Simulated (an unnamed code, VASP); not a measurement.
## One calculation of TaN, two programs

Contents of POSCAR:

```
TaN
1.0
    0.0000000000      2.3665051011      2.3665051011
    2.3665051011      0.0000000000      2.3665051011
    4.7330102022      4.7330102022      0.0000000000
Ta N
2 2
Direct
    0.0000000000      0.0000000000      0.0000000000
    0.0000000000      0.0000000000      0.5000000000
    0.2500000000      0.2500000000      0.1250000000
    0.2500000000      0.2500000000      0.6250000000
```

INCAR.step1

```
PREC = Accurate
ENCUT = 660
ISMEAR = 0
SIGMA = 0.05
LREAL = False
LASPH = True
NELM = 200
ISPIN = 2
MAGMOM = 2 -2 0 0
LMAXMIX = 4
NBANDS = 28
GGA = PE
ALGO = Normal
EDIFF = 1E-5
LWAVE = True
LCHARG = False
GGA_COMPAT = False
```

File INCAR.step2:

```
PREC = Accurate
ENCUT = 660
EDIFF = 1E-6
ISMEAR = 0
SIGMA = 0.05
LREAL = False
LASPH = True
NELM = 200
ALGO = Normal
ISIF = 2
LWAVE = False
LCHARG = False
ISPIN = 2
MAGMOM = 2 -2 0 0
LORBIT = 11
LMAXMIX = 4
METAGGA = R2SCAN
LMIXTAU = True
NBANDS = 28
ISTART = 1
GGA_COMPAT = False
```

KPOINTS

```
regular mesh
0
Gamma
  12 12 6
```

Input for the unnamed code:

```yaml
crystal:
  lattice:
    - [0.0, 2.3665051011, 2.3665051011]
    - [2.3665051011, 0.0, 2.3665051011]
    - [4.7330102022, 4.7330102022, 0.0]
  atoms:
    - { symbol: Ta, position: [0.0, 0.0, 0.0], spin: 2.0 }
    - { symbol: "N", position: [0.25, 0.25, 0.125] }
    - { symbol: Ta, position: [0.0, 0.0, 0.5], spin: -2.0 }
    - { symbol: "N", position: [0.25, 0.25, 0.625] }
basis:
  ecutwfc: 500
  ecutrho_ratio: 4
kpoints:
  mp_grid: { grid: [12, 12, 6] }
hamiltonian:
  xc: r2scan
scf:
  occupations: { method: gaussian, width: 0.05 }
output:
  forces: true
  stress: true
  eigenvalues: true
  populations: true
  write_density: true
  write_potential: true
  elf: true
  volumetric_format: npy
magnetization:
  spin_polarized: true
```

Alike in both runs: task single point; functional r2SCAN; k mesh 12 × 12 × 6; occupations gaussian, width 0.05 eV; collinear spin.

|  | VASP | unnamed code |
| --- | --- | --- |
| version | VASP 6.6.1 | unnamed code |
| potentials or method | VASP PAW PBE potentials, release 64 (Ta_pv, N) | scalar-relativistic, plane waves, PAW |
| plane-wave cutoff (eV) | 660 | 500 |
| valence electrons in the cell | 32 | 36 |

The unnamed code gave:

```
gap on the k mesh at the Fermi level (eV) : none
pressure (GPa)                            : 0.0
net moment per atom (μB)                  : 0.00
```

**Question.** Which values does VASP return?

**Answer.** gap on the k mesh at the Fermi level (eV): none; pressure (GPa): 1.2; net moment per atom (μB): 0.00.

VASP's potentials were made for PBE, not for r2SCAN. A gap of «none» marks a metal or a gap that the smearing closes. VASP's potentials hold 32 valence electrons a cell and the unnamed code's 36, so a difference there can come from the potentials and not from the codes. The unnamed code's warnings: seeded moment not kept.

Neither program's run includes spin-orbit coupling.

Time and hardware:

- unnamed code: 62 s of wall time on 2 threads of an Arm Neoverse V2, started by `dft run input.yaml --threads 2 --pin off --max-ram 2662MiB --backend cpu --events-out ev --progress --plain --runs-dir out`.

Each run was timed once on a host shared with other jobs, which can slow it. A run may also have computed things that aren't shown. The unnamed code was a development build. These times show the scale of the cost.
